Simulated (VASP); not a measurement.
## SrAl2O5: single point with PBE

The system is SrAl2O5.

```
Sr Al O
1.0
     0.00000    4.08826    4.08826
     4.08826    0.00000    4.08826
     4.08826    4.08826    0.00000
Sr Al O
1 2 5
Cartesian
  6.1324 6.1324 6.1324
  0.0000 0.0000 0.0000
  2.0441 2.0441 2.0441
  3.0480 3.0480 3.0480
  5.1285 5.1285 3.0480
  5.1285 3.0480 5.1285
  3.0480 5.1285 5.1285
  4.0883 4.0883 4.0883
```

The cell was generated, and may not be a known phase.

```
Program             : VASP 6.6.1
Task                : single point
Functional          : PBE
Potentials or basis : VASP PAW PBE potentials, release 64 (Sr_sv, Al, O)
Cutoff              : 600 eV
k mesh              : 4 × 4 × 4
Occupations         : gaussian, width 0.2 eV
Spin                : no spin polarisation
```

```
Pressure               : 0.5 GPa
Largest force          : 0.042 eV/Å
Band gap on the k mesh : zero (filled and empty bands touch)
```

Forces on the atoms (eV/Å):
```
Sr   0.000  0.000  0.000
Al   0.000  0.000  0.000
Al   0.000  0.000  0.000
O    0.024  0.024  0.024
O   -0.024 -0.024  0.024
O   -0.024  0.024 -0.024
O    0.024 -0.024 -0.024
O    0.000  0.000  0.000
```

Levels at points of the mesh, in eV from the Fermi level:
```tsv
k point	band 19	band 20	band 21	band 22	band 23	band 24	band 25	band 26	band 27	band 28
(0.00, 0.00, 0.00)	-3.20	-1.72	-1.72	-1.72	0.04	0.04	0.04	0.75	0.75	0.75
(0.50, 0.00, 0.00)	-2.77	-2.27	-2.27	-1.71	-0.41	0.45	0.45	0.63	1.10	1.10
(0.50, 0.50, 0.00)	-2.44	-2.04	-2.04	-1.88	-0.58	0.46	0.46	0.47	1.22	1.22
```

Wall time 61 s on 1 thread of Intel Xeon 8481C, with other jobs on the host, peak memory 0.33 GiB.
